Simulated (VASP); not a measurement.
# Ca (Pm-3m) in VASP: notebook

Runs on Ca. Level: PBE. Tasks: electric field gradients, single point.

Program: VASP 6.6.1. These are calculated values, not measurements. Logs are shortened: lines on timing, memory, paths and dates and some standing lists are left out, and cuts for length are marked.

## (1) The cell of the first run

Symmetry: Pm-3m, No. 221, cubic system. The conventional cell has a = 3.578 Å, b = 3.578 Å, c = 3.578 Å, α = 90.00°, β = 90.00°, γ = 90.00°. Within 4.7 Å of Ca (site symmetry m-3m) lie 6 Ca at 3.58 Å.

This isn't the form of Ca at room conditions, which is fcc.

## (2) Electric field gradients, PBE (45.80 Å³/atom)

File INCAR:

```
SYSTEM = Ca
PREC = Accurate
ENCUT = 520
EDIFF = 1E-8
ISMEAR = -1
SIGMA = 0.05
LREAL = .FALSE.
LASPH = .TRUE.
NELM = 100
ALGO = Normal
ISIF = 2
LWAVE = .FALSE.
LCHARG = .FALSE.
GGA = PE
LEFG = .TRUE.
NBANDS = 11
```

File KPOINTS:

```
regular mesh
0
G
  13 13 13
  0 0 0
```

File POSCAR:

```
Ca
1.0
    3.5778710112      0.0000000000      0.0000000000
    0.0000000000      3.5778710112      0.0000000000
    0.0000000000      0.0000000000      3.5778710112
Ca
1
Direct
    0.0000000000      0.0000000000      0.0000000000
```

Potentials or basis: VASP PAW PBE potentials, release 64 (Ca_sv).

Command:

```console
$ cat potpaw_PBE.64/Ca_sv/POTCAR > POTCAR
$ mpirun -np 1 vasp_std > vasp.out
```

OUTCAR:

```text
SYSTEM = Ca
   PREC = Accurate
   ENCUT = 520
   EDIFF = 1E-8
   ISMEAR = -1
   LREAL = .FALSE.
   LASPH = .TRUE.
   NELM = 100
   ISIF = 2
   GGA = PE

 ion  position               nearest neighbor table
   1  0.000  0.000  0.000-

  LATTYP: Found a simple cubic cell.
 ALAT       =     3.5778710112

  Lattice vectors:

 A1 = (   3.5778710112,   0.0000000000,   0.0000000000)
 A2 = (   0.0000000000,   3.5778710112,   0.0000000000)
 A3 = (   0.0000000000,   0.0000000000,   3.5778710112)

Analysis of symmetry for initial positions (statically):
=====================================================================
 Subroutine PRICEL returns:
 Original cell was already a primitive cell.

 Routine SETGRP: Setting up the symmetry group for a
 simple cubic supercell.

 Subroutine GETGRP returns: Found 48 space group operations
 (whereof 48 operations were pure point group operations)
 out of a pool of 48 trial point group operations.

The static configuration has the point symmetry O_h .

Analysis of symmetry for dynamics (positions and initial velocities):
=====================================================================
 Subroutine PRICEL returns:
 Original cell was already a primitive cell.

 Routine SETGRP: Setting up the symmetry group for a
 simple cubic supercell.

 Subroutine GETGRP returns: Found 48 space group operations
 (whereof 48 operations were pure point group operations)
 out of a pool of 48 trial point group operations.

The dynamic configuration has the point symmetry O_h .

 Subroutine INISYM returns: Found 48 space group operations
 (whereof 48 operations are pure point group operations),
 and found     1 'primitive' translations

----------------------------------------------------------------------------------------

                                     Primitive cell

  volume of cell :      45.8009

  direct lattice vectors                    reciprocal lattice vectors
     3.577871011  0.000000000  0.000000000     0.279495822  0.000000000  0.000000000
     0.000000000  3.577871011  0.000000000     0.000000000  0.279495822  0.000000000
     0.000000000  0.000000000  3.577871011     0.000000000  0.000000000  0.279495822

  length of vectors
     3.577871011  3.577871011  3.577871011     0.279495822  0.279495822  0.279495822

  position of ions in fractional coordinates (direct lattice)
     0.000000000  0.000000000  0.000000000

  ion indices of the primitive-cell ions
   primitive index   ion index
                 1           1

----------------------------------------------------------------------------------------

 KPOINTS: regular mesh

Automatic generation of k-mesh.
 Grid dimensions read from file:
 generate k-points for:   13   13   13

 Generating k-lattice:

  Cartesian coordinates                     Fractional coordinates (reciprocal lattice)
     0.021499679  0.000000000  0.000000000     0.076923077  0.000000000  0.000000000
     0.000000000  0.021499679  0.000000000     0.000000000  0.076923077  0.000000000
     0.000000000  0.000000000  0.021499679     0.000000000  0.000000000  0.076923077

  Length of vectors
     0.021499679  0.021499679  0.021499679

  Shift w.r.t. Gamma in fractional coordinates (k-lattice)
     0.000000000  0.000000000  0.000000000

 Subroutine IBZKPT returns following result:
 ===========================================

 Found     84 irreducible k-points:

 Following reciprocal coordinates:
            Coordinates               Weight
  0.000000  0.000000  0.000000      1.000000
  0.076923  0.000000  0.000000      6.000000
  0.153846  0.000000  0.000000      6.000000
  0.230769  0.000000  0.000000      6.000000
  0.307692  0.000000  0.000000      6.000000
  0.384615  0.000000  0.000000      6.000000
[... 16 lines left out ...]
  0.307692  0.307692  0.000000     12.000000
  0.384615  0.307692  0.000000     24.000000
 [... further k-points ...]
   k-points           NKPTS =     84   k-points in BZ     NKDIM =     84   number of bands    NBANDS=     11
   number of dos      NEDOS =    301   number of ions     NIONS =      1
   total plane-waves  NPLWV =  21952
   dimension x,y,z NGX =    28 NGY =   28 NGZ =   28
   dimension x,y,z NGXF=    56 NGYF=   56 NGZF=   56
   ions per type =               1
   NGX,Y,Z   is equivalent  to a cutoff of  13.01, 13.01, 13.01 a.u.
   NGXF,Y,Z  is equivalent  to a cutoff of  26.02, 26.02, 26.02 a.u.
 SYSTEM =  Ca
   PREC   = accura    normal or accurate (medium, high low for compatibility)
   ISTART =      0    job   : 0-new  1-cont  2-samecut
   ICHARG =      2    charge: 1-file 2-atom 10-const
   ISPIN  =      1    spin polarized calculation?
   LNONCOLLINEAR =      F non collinear calculations
   LSORBIT =      F    spin-orbit coupling
   LASPH  =      T    aspherical Exc in radial PAW
   ENCUT  =  520.0 eV  38.22 Ry    6.18 a.u.   6.65  6.65  6.65*2*pi/ulx,y,z
   NELM   =    100;   NELMIN=  2; NELMDL= -5     # of ELM steps
   EDIFF  = 0.1E-07   stopping-criterion for ELM
   LREAL  =      F    real-space projection
   EDIFFG = 0.1E-06   stopping-criterion for IOM
   NSW    =      0    number of steps for IOM
   IBRION =     -1    ionic relax: 0-MD 1-quasi-New 2-CG
   NFREE  =      0    steps in history (QN), initial steepest desc. (CG)
   ISIF   =      2    stress and relaxation
   ISYM   =      2    0-nonsym 1-usesym 2-fastsym
   POTIM  = 0.5000    time-step for ionic-motion
   TEBEG  =    0.0;   TEEND  =   0.0 temperature during run
   PSTRESS=    0.0 pullay stress
   NELECT =      10.0000    total number of electrons
   NUPDOWN=      -1.0000    fix difference up-down
   EMIN   =  10.00;   EMAX   =-10.00  energy-range for DOS
   EFERMI =   0.00;   METHOD = LEGACY
   ISMEAR =    -1;   SIGMA  =   0.05  broadening in eV -4-tet -1-fermi 0-gaus
   EFERMI_NEDOS =   21; number of points for ismear=-14 and -15
   IALGO  =     38    algorithm
   IMIX   =      4    mixing-type and parameters
     AMIX     =   0.40;   BMIX     =  1.00
     AMIX_MAG =   1.60;   BMIX_MAG =  1.00
  volume/ion in A,a.u.               =      45.80       309.08
  Fermi-wavevector in a.u.,A,eV,Ry     =   0.985788  1.862869 13.221840  0.971778
  Thomas-Fermi vector in A             =   2.117121
   LORBIT       =      0    0 simple, 1 ext, 2 COOP (PROOUT), +10 PAW based schemes
   GGA     = PE    functional components
   LHFCALC =     F    Hartree Fock is set to
   AEXX    =    0.0000 exact exchange contribution
   IVDW    =     0    specifies the selected vdW correction
   LEPSILON=     F    determine dielectric tensor
   LRPA    =     F    only Hartree local field effects (RPA)
 non-spin polarized calculation
  energy-cutoff  :      520.00
  volume of cell :       45.80
 maximum number of plane-waves:      1253
 NGX is ok and might be reduce to    28
   NGX = 13   NGY = 13   NGZ = 13

 number of electron      10.0000001 magnetization

 Free energy of the ion-electron system (eV)
  ---------------------------------------------------
  ext. energy  EPLUGINS =         0.00000000
  ---------------------------------------------------
  free energy    TOTEN  =        -1.53809512 eV

  energy without entropy =       -1.52993017  energy(sigma->0) =       -1.53401264

 E-fermi :   1.5558     XC(G=0):  -7.4638

 val. band max:        1.5537416170   @ k =   0.4615   0.3846   0.2308
 cond. band min:       1.5717950168   @ k =   0.3846   0.3846   0.3077
 fundamental gap:      0.0180533998
 Fermi energy:         1.5558315855

 k-point     1 :       0.0000    0.0000    0.0000
  band No.  band energies     occupation
      1     -40.7667      2.00000
      2     -21.6678      2.00000
      3     -21.6678      2.00000
      4     -21.6678      2.00000
      5      -2.1960      2.00000
      6       2.3899      0.00000
      7       2.3899      0.00000
      8       5.4451      0.00000
      9       5.4451      0.00000
     10       5.4451      0.00000
     11       9.7683      0.00000

 k-point     2 :       0.0769    0.0000    0.0000
  band No.  band energies     occupation
      1     -40.7659      2.00000
      2     -21.6780      2.00000
      3     -21.6670      2.00000
      4     -21.6670      2.00000
      5      -2.1161      2.00000
      6       2.4121      0.00000
      7       2.4140      0.00000
      8       5.3574      0.00000
      9       5.3574      0.00000
     10       5.4509      0.00000
     11       9.2123      0.00000
[... 295 lines left out ...]
 k-point    24 :       0.3846    0.3077    0.0000
  band No.  band energies     occupation
      1     -40.7448      2.00000
      2     -21.8061      2.00000
      3     -21.7692      2.00000
      4     -21.6453      2.00000
      5       0.5703      2.00000
      6       2.1019      0.00004
      7       3.2850      0.00000
      8       3.8263      0.00000
      9       4.5891      0.00000
     10       4.8329      0.00000
     11       6.6978      0.00000

 [... further k-points ...]

------------------------ aborting loop because EDIFF is reached ----------------------------------------

  FORCE on cell =-STRESS in cart. coord.  units (eV):
  Direction    XX          YY          ZZ          XY          YZ          ZX
  --------------------------------------------------------------------------------------
  -------------------------------------------------------------------------------------
  Total       -0.1403245     -0.1403245     -0.1403245     -0.0000000      0.0000000     -0.0000000
  in kB       -4.9087418     -4.9087418     -4.9087418     -0.0000000      0.0000000     -0.0000000
  external PRESSURE =      -4.9087418 kB  Pullay stress =       0.0000000 kB

 VOLUME and BASIS-vectors are now :
 -----------------------------------------------------------------------------
  energy-cutoff  :      520.00
  volume of cell :       45.80
      direct lattice vectors                 reciprocal lattice vectors
     3.577871011  0.000000000  0.000000000     0.279495822  0.000000000  0.000000000
     0.000000000  3.577871011  0.000000000     0.000000000  0.279495822  0.000000000
     0.000000000  0.000000000  3.577871011     0.000000000  0.000000000  0.279495822

 POSITION                                       TOTAL-FORCE (eV/Angst)
 -----------------------------------------------------------------------------------
      0.00000      0.00000      0.00000         0.000000      0.000000      0.000000
 -----------------------------------------------------------------------------------
    total drift:                               -0.000000     -0.000000     -0.000000

  FREE ENERGIE OF THE ION-ELECTRON SYSTEM (eV)
  ---------------------------------------------------
  free  energy   TOTEN  =        -1.5380951215 eV

  energy  without entropy=       -1.5299301655  energy(sigma->0) =       -1.53401264

 Electric field gradients (V/A^2)
---------------------------------------------------------------------
 ion       V_xx      V_yy      V_zz      V_xy      V_xz      V_yz
---------------------------------------------------------------------
   1       0.000     0.000     0.000    -0.000    -0.000    -0.000
---------------------------------------------------------------------

 Electric field gradients after diagonalization (V/A^2)
 (convention: |V_zz| > |V_xx| > |V_yy|)
----------------------------------------------------------------------
 ion       V_xx      V_yy      V_zz     asymmetry (V_yy - V_xx)/ V_zz
----------------------------------------------------------------------
   1       0.000     0.000     0.000      -0.008
----------------------------------------------------------------------

           NMR quadrupolar parameters

 Cq : quadrupolar parameter    Cq=e*Q*V_zz/h
 eta: asymmetry parameters     (V_yy - V_xx)/ V_zz
 Q  : nuclear electric quadrupole moment in mb (millibarn)
----------------------------------------------------------------------
 ion       Cq(MHz)       eta       Q (mb)
----------------------------------------------------------------------
   1       0.000      -0.008       1.000
----------------------------------------------------------------------
```

Wall time 28 s (1 thread of Intel Xeon Platinum 8259CL at 2.50GHz (Skylake/Cascade Lake), shared host); peak memory 0.18 GiB.

Results:

| Item | Value |
| --- | --- |
| Free energy | -1.5381 eV |
| Pressure | -0.5 GPa |
| Band gap on the k mesh | zero (bands 5 and 6 overlap by 1.03 eV) |
| Largest electric field gradient by atom | under 0.05 V/Å² on every atom |

## (3) Electric field gradients, PBE (45.80 Å³/atom)

File INCAR:

```
PREC = Accurate ; ENCUT = 520
EDIFF = 1E-8 ; ISMEAR = -1
SIGMA = 0.05 ; LREAL = False
LASPH = True ; NELM = 60
ALGO = Normal ; ISIF = 2
LWAVE = False ; LCHARG = False
GGA = PE ; LEFG = True
NBANDS = 11
```

File KPOINTS:

```
regular mesh
0
Gamma
  13 13 13
```

POSCAR is that of step 2.

Potentials or basis: VASP PAW PBE potentials, release 64 (Ca_sv).

Command:

```console
$ cat potpaw_PBE.64/Ca_sv/POTCAR > POTCAR
$ mpirun -np 1 vasp_std > vasp.out
```

OUTCAR:

```text
PREC = Accurate
   ENCUT = 520
   EDIFF = 1E-8
   ISMEAR = -1
   LREAL = False
   LASPH = True
   NELM = 60
   ISIF = 2
   GGA = PE

 ion  position               nearest neighbor table
   1  0.000  0.000  0.000-

  LATTYP: Found a simple cubic cell.
 ALAT       =     3.5778710112

  Lattice vectors:

 A1 = (   3.5778710112,   0.0000000000,   0.0000000000)
 A2 = (   0.0000000000,   3.5778710112,   0.0000000000)
 A3 = (   0.0000000000,   0.0000000000,   3.5778710112)

Analysis of symmetry for initial positions (statically):
=====================================================================
 Subroutine PRICEL returns:
 Original cell was already a primitive cell.

 Routine SETGRP: Setting up the symmetry group for a
 simple cubic supercell.

[... 516 lines left out ...]
  in kB       -4.9087418     -4.9087418     -4.9087418     -0.0000000      0.0000000     -0.0000000
  external PRESSURE =      -4.9087418 kB  Pullay stress =       0.0000000 kB

 VOLUME and BASIS-vectors are now :
 -----------------------------------------------------------------------------
  energy-cutoff  :      520.00
  volume of cell :       45.80
      direct lattice vectors                 reciprocal lattice vectors
     3.577871011  0.000000000  0.000000000     0.279495822  0.000000000  0.000000000
     0.000000000  3.577871011  0.000000000     0.000000000  0.279495822  0.000000000
     0.000000000  0.000000000  3.577871011     0.000000000  0.000000000  0.279495822

 POSITION                                       TOTAL-FORCE (eV/Angst)
 -----------------------------------------------------------------------------------
      0.00000      0.00000      0.00000         0.000000      0.000000      0.000000
 -----------------------------------------------------------------------------------
    total drift:                               -0.000000     -0.000000     -0.000000

  FREE ENERGIE OF THE ION-ELECTRON SYSTEM (eV)
  ---------------------------------------------------
  free  energy   TOTEN  =        -1.5380951215 eV

  energy  without entropy=       -1.5299301655  energy(sigma->0) =       -1.53401264

 Electric field gradients (V/A^2)
---------------------------------------------------------------------
 ion       V_xx      V_yy      V_zz      V_xy      V_xz      V_yz
---------------------------------------------------------------------
   1       0.000     0.000     0.000    -0.000    -0.000    -0.000
---------------------------------------------------------------------

 Electric field gradients after diagonalization (V/A^2)
 (convention: |V_zz| > |V_xx| > |V_yy|)
----------------------------------------------------------------------
 ion       V_xx      V_yy      V_zz     asymmetry (V_yy - V_xx)/ V_zz
----------------------------------------------------------------------
   1       0.000     0.000     0.000      -0.008
----------------------------------------------------------------------

           NMR quadrupolar parameters

 Cq : quadrupolar parameter    Cq=e*Q*V_zz/h
 eta: asymmetry parameters     (V_yy - V_xx)/ V_zz
 Q  : nuclear electric quadrupole moment in mb (millibarn)
----------------------------------------------------------------------
 ion       Cq(MHz)       eta       Q (mb)
----------------------------------------------------------------------
   1       0.000      -0.008       1.000
----------------------------------------------------------------------
```

OSZICAR:

```text
N       E                     dE             d eps       ncg     rms          rms(c)
DAV:   1     0.686329952503E+02    0.68633E+02   -0.49636E+03  1848   0.814E+02
DAV:   2     0.552143510272E-01   -0.68578E+02   -0.68008E+02  2055   0.208E+02
DAV:   3    -0.149582800146E+01   -0.15510E+01   -0.15358E+01  2731   0.307E+01
DAV:   4    -0.154516774881E+01   -0.49340E-01   -0.49254E-01  2289   0.464E+00
DAV:   5    -0.154653897165E+01   -0.13712E-02   -0.13711E-02  2680   0.572E-01    0.225E+00
DAV:   6    -0.154034093973E+01    0.61980E-02   -0.10660E-02  2256   0.114E+00    0.138E+00
DAV:   7    -0.153847958654E+01    0.18614E-02   -0.16446E-02  1913   0.154E+00    0.122E-01
DAV:   8    -0.153807284725E+01    0.40674E-03   -0.22545E-03  2029   0.413E-01    0.341E-02
DAV:   9    -0.153809642838E+01   -0.23581E-04   -0.18035E-04  2770   0.109E-01    0.464E-03
DAV:  10    -0.153809583025E+01    0.59813E-06   -0.43248E-06  2101   0.140E-02    0.130E-03
DAV:  11    -0.153809532280E+01    0.50745E-06   -0.70668E-07  2968   0.439E-03    0.207E-03
DAV:  12    -0.153809514850E+01    0.17430E-06   -0.38017E-08  2084   0.209E-03    0.503E-04
DAV:  13    -0.153809511180E+01    0.36699E-07   -0.39118E-09  1096   0.620E-04    0.232E-05
DAV:  14    -0.153809512149E+01   -0.96919E-08   -0.14415E-09  1017   0.296E-04
   1 F= -.15380951E+01 E0= -.15340126E+01  d E =-.816496E-02
```

stdout:

```text
POSCAR found type information on POSCAR Ca
 POSCAR found :  1 types and       1 ions
 scaLAPACK will be used
 LDA part: xc-table for (Slater+PW92), standard interpolation
 POSCAR, INCAR and KPOINTS ok, starting setup
 FFT: planning ... GRIDC
 FFT: planning ... GRID_SOFT
 FFT: planning ... GRID
 WAVECAR not read
 entering main loop
ion   1
```

Run time: 29 s. Hardware: 1 thread of Intel Xeon Platinum 8259CL at 2.50GHz (Skylake/Cascade Lake), shared host; peak memory 0.18 GiB.

Results:

```yaml
Free_energy: -1.5381 eV
Pressure: -0.5 GPa
Band_gap_on_the_k_mesh: zero (bands 5 and 6 overlap by 1.03 eV)
Largest_electric_field_gradient_by_atom: under 0.05 V/Å² on every atom
```

## (4) Single point, PBE

This run uses another cell than the first one, of 43.62 Å³/atom.

File POSCAR:

```
Ca
1.0
    3.5201533213      0.0000000000      0.0000000000
    0.0000000000      3.5201533213      0.0000000000
    0.0000000000      0.0000000000      3.5201533213
Ca
1
Direct
    0.0000000000      0.0000000000      0.0000000000
```

File INCAR.step1:

```
PREC = Accurate ; ENCUT = 520
EDIFF = 1E-6 ; ISMEAR = -1
SIGMA = 0.05 ; LREAL = F
LASPH = T ; NELM = 80
ALGO = Normal ; ISIF = 2
LWAVE = F ; LCHARG = T
GGA = PE ; NBANDS = 11
```

File KPOINTS.step1:

```
regular mesh
0
Gamma
  13 13 13
```

File INCAR.step2:

```
PREC = Accurate ; ENCUT = 520
EDIFF = 1E-6 ; ISMEAR = -5
SIGMA = 0.05 ; LREAL = F
LASPH = T ; NELM = 80
ALGO = Normal ; ISIF = 2
LWAVE = F ; LCHARG = F
GGA = PE ; LORBIT = 10
NBANDS = 11 ; NEDOS = 1001
ICHARG = 11
```

File KPOINTS.step2:

```
regular mesh
0
Gamma
  20 20 20
```

Command:

```console
$ cat potpaw_PBE.64/Ca_sv/POTCAR > POTCAR
$ cp INCAR.step1 INCAR
$ cp KPOINTS.step1 KPOINTS
$ mpirun -np 1 vasp_std > vasp.out
$ cp INCAR.step2 INCAR
$ cp KPOINTS.step2 KPOINTS
$ mpirun -np 1 vasp_std > vasp.out
```

It took 76 s on 1 thread of Intel Xeon Platinum 8259CL at 2.50GHz (Skylake/Cascade Lake), shared host; peak memory 0.25 GiB.

Results (log left out):

```yaml
Valence_electrons_inside_the_program's_atomic_spheres: Ca 8.10
```

Levels at points of the mesh, in eV from the Fermi level:
```csv
k point,band 3,band 4,band 5,band 6,band 7,band 8
"(0.00, 0.00, 0.00)",-23.13,-23.13,-3.83,0.83,0.83,4.05
"(0.50, 0.00, 0.00)",-23.11,-23.11,-1.19,-0.50,1.32,2.84
"(0.50, 0.50, 0.00)",-23.30,-23.09,-0.35,0.90,2.32,2.32
"(0.50, 0.50, 0.50)",-23.28,-23.28,0.69,0.69,0.69,4.79
```
